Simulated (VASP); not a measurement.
Input of a VASP 6.6.1 run:

File INCAR:

```
SYSTEM = YPt3
PREC     = Accurate       ! precision mode
ENCUT    = 400            ! plane-wave cutoff, eV
EDIFF    = 1E-6           ! SCF threshold, eV
ISMEAR   = 0              ! smearing method
SIGMA    = 0.1            ! smearing width, eV
LREAL    = .FALSE.        ! projectors in reciprocal space
LASPH    = .TRUE.         ! aspherical terms in the spheres
NELM     = 120            ! most SCF steps
ALGO     = Normal         ! electronic algorithm
ISIF     = 2              ! what is computed and relaxed
LWAVE    = .FALSE.        ! write WAVECAR
LCHARG   = .TRUE.         ! write CHGCAR
GGA      = PE             ! functional
LELF     = .TRUE.         ! ELF
LVHAR    = .TRUE.       
NBANDS   = 28             ! bands
GGA_COMPAT= .FALSE.
```

KPOINTS

```
regular mesh
0
G
  4 4 4
  0 0 0
```

POSCAR

```
YPt3
1.0
    4.1435430000     -0.0022290000     -0.0033640000
   -0.0022290000      4.1409280000      0.0034560000
   -0.0033640000      0.0034560000      4.1462920000
Pt Y
3 1
Direct
    0.0147743348      0.5205743682      0.5132970847
    0.5414387675      0.5358707746      0.0131863435
    1.0074510271      0.9875776762      0.9914805800
    0.5037515667      0.0023115352      0.5199541257
```

Potentials or basis: VASP PAW PBE potentials, release 64 (Pt, Y_sv).

The run is started by

```sh
$ cat potpaw_PBE.64/Pt/POTCAR potpaw_PBE.64/Y_sv/POTCAR > POTCAR
$ mpirun -np 1 vasp_std > vasp.out
```

(1) Predict the band gap on the k mesh.

(2) Estimate the pressure.

(3) What does it give for the largest force?

Answers

(1) zero (an odd number of electrons rules out a gap without spin polarisation).

(2) 0.4 GPa.

(3) 1.739 eV/Å.

Caveat: the k points lie up to 0.38 Å⁻¹ apart, too coarse for converged energies and pressures of a metal; spin-orbit coupling is left out, which moves the levels of the heavy elements; forces of over 1 eV/Å act on the atoms, so gaps and moduli don't describe the material at rest.

Cost: the PBE single point behind this (4 atoms in its input) took 42 s of wall time on one MPI rank of Intel Xeon (Emerald Rapids). The host was shared, so the time is rough.
